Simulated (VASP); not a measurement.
Wanted: the native input for a VASP 6.6.1 run.

```yaml
Task: electric field gradients
Functional: PBEsol
Potentials_or_basis: VASP PAW PBE potentials, release 64 (K_sv, Ta_pv, O)
Cutoff: 520 eV
k_mesh: 3 × 3 × 3
Occupations: fermi-dirac, width 0.02 eV
Spin: no spin polarisation
Dipole_correction: no
Further_INCAR_settings: ALGO = Normal; EDIFF = 1e-08; NBANDS = 27
```

The structure of KTaO3 lies in POSCAR:

```
KTaO3
1.0
    3.9883000000      0.0000000000      0.0000000000
    0.0000000000      3.9883000000      0.0000000000
    0.0000000000      0.0000000000      3.9883000000
K Ta O
1 1 3
Direct
    0.5000000000      0.5000000000      0.5000000000
    0.0000000000      0.0000000000      0.0000000000
    0.5000000000      0.0000000000      0.0000000000
    0.0000000000      0.5000000000      0.0000000000
    0.0000000000      0.0000000000      0.5000000000
```

These files were run (other wordings do the same):

INCAR

```
SYSTEM = KTaO3
PREC     = Accurate       ! precision mode
ENCUT    = 520            ! plane-wave cutoff, eV
EDIFF    = 1E-8           ! SCF threshold, eV
ISMEAR   = -1             ! smearing method
SIGMA    = 0.02           ! smearing width, eV
LREAL    = .False.        ! projectors in reciprocal space
LASPH    = .True.         ! aspherical terms in the spheres
NELM     = 120            ! most SCF steps
ALGO     = Normal         ! electronic algorithm
ISIF     = 2              ! what is computed and relaxed
LWAVE    = .False.        ! write WAVECAR
LCHARG   = .False.        ! write CHGCAR
GGA      = PS             ! functional
LEFG     = .True.       
NBANDS   = 27             ! bands
GGA_COMPAT= .False.
```

KPOINTS

```
Automatic mesh
0
Gamma
  3 3 3
  0 0 0
```

Potentials or basis: VASP PAW PBE potentials, release 64 (K_sv, Ta_pv, O).

Launch:

```sh
$ cat potpaw_PBE.64/K_sv/POTCAR potpaw_PBE.64/Ta_pv/POTCAR potpaw_PBE.64/O/POTCAR > POTCAR
$ mpirun -np 1 vasp_std > vasp.out
```

Results of the run:

```
Pressure                                : 0.6 GPa
Band gap on the k mesh                  : 2.30 eV (least direct gap 2.63 eV)
Largest electric field gradient by atom : K -0.0; Ta +0.0; O +13.8 V/Å²
```

Caveat: the k points lie up to 0.53 Å⁻¹ apart; without QUAD_EFG the Cq values of the log hold for a quadrupole moment of 1 mb, not for the nuclei; the PAW data sets were made with another functional, which shifts forces and pressure a little; spin-orbit coupling is left out, which moves the levels of the heavy elements; an odd mesh through Γ misses points on the zone boundary, where band edges can lie.

Run time: 25 s on 1 thread of Intel Xeon 8259CL, on a shared host, peak memory 0.16 GiB.
